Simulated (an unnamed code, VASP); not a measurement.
## Two plane-wave programs on K

```
K
1.0
     4.79309    0.00000    0.00000
     0.00000    8.03366    0.00000
     0.00000    0.00000    7.30845
K
4
Direct
  0.50000 0.67776 0.25000
  0.50000 0.32224 0.75000
  0.00000 0.17776 0.25000
  0.00000 0.82224 0.75000
```

Change from the starting cell: strain along c alone, the other axes held, atoms relaxed: -4.5 %.

Alike in both runs: functional PBE; k mesh 10 × 6 × 6; occupations gaussian, width 0.1 eV; no spin polarisation.

The unnamed code relaxed the structure, and its values are those at the end. VASP's run is a single point on that final structure, the one shown.

```csv
,VASP,unnamed code
version,VASP 6.6.1,unnamed code
potentials or method,"VASP PAW PBE potentials, release 64 (K_sv)","scalar-relativistic, plane waves, PAW"
plane-wave cutoff (eV),520,420
valence electrons in the cell,36,36
```

```csv
,VASP,unnamed code,unnamed code less VASP
gap on the k mesh at the Fermi level (eV),none,none,-
pressure (GPa),0.2,0.2,+0.01
```

A gap of «none» marks a metal or a gap that the smearing closes. The unnamed code's warnings: stress scf threshold loose.
